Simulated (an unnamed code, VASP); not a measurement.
One calculation of MgF2, two programs

```xyz
6
Lattice="4.6388 0.0000 0.0000 0.0000 4.6388 0.0000 0.0000 0.0000 3.0622" Properties=species:S:1:pos:R:3 pbc="T T T"
Mg    0.0000    0.0000    0.0000
Mg    2.3194    2.3194    1.5311
F     1.4073    1.4073    0.0000
F     0.9121    3.7267    1.5311
F     3.2315    3.2315    0.0000
F     3.7267    0.9121    1.5311
```

Alike in both runs: functional PBEsol; k mesh 6 × 6 × 8; occupations gaussian, width 0.02 eV; no spin polarisation.

The unnamed code relaxed the structure, and its values are those at the end. VASP's run is a single point on that final structure, the one shown.

|  | VASP | unnamed code |
| --- | --- | --- |
| version | VASP 6.6.1 | unnamed code |
| potentials or method | VASP PAW PBE potentials, release 64 (Mg, F) | scalar-relativistic, plane waves, PAW |
| plane-wave cutoff (eV) | 600 | 420 |
| valence electrons in the cell | 32 | 48 |

```tsv
	VASP	unnamed code	unnamed code less VASP
gap on the k mesh at the Fermi level (eV)	6.86	6.89	+0.028
least direct gap on the mesh (eV)	6.86	6.89	+0.028
pressure (GPa)	-1.0	0.0	+0.96
```

VASP's potentials were made for PBE, not for PBEsol. The functional is the same, so the differences come from potentials, cutoffs and numerics. VASP's potentials hold 32 valence electrons a cell and the unnamed code's 48, so a difference there can come from the potentials and not from the codes.

Time and hardware:

- unnamed code: 30 s of wall time on 1 thread of an Arm Neoverse V2, started by `dft run input.yaml --threads 1 --pin off --max-ram 2560MiB --backend cpu --events-out ev --progress --plain --runs-dir out`.

Each time is that of a single run on a host shared with other jobs, which can slow it. The unnamed code's time covers its whole relaxation, of 6 steps. The unnamed code was a development build.
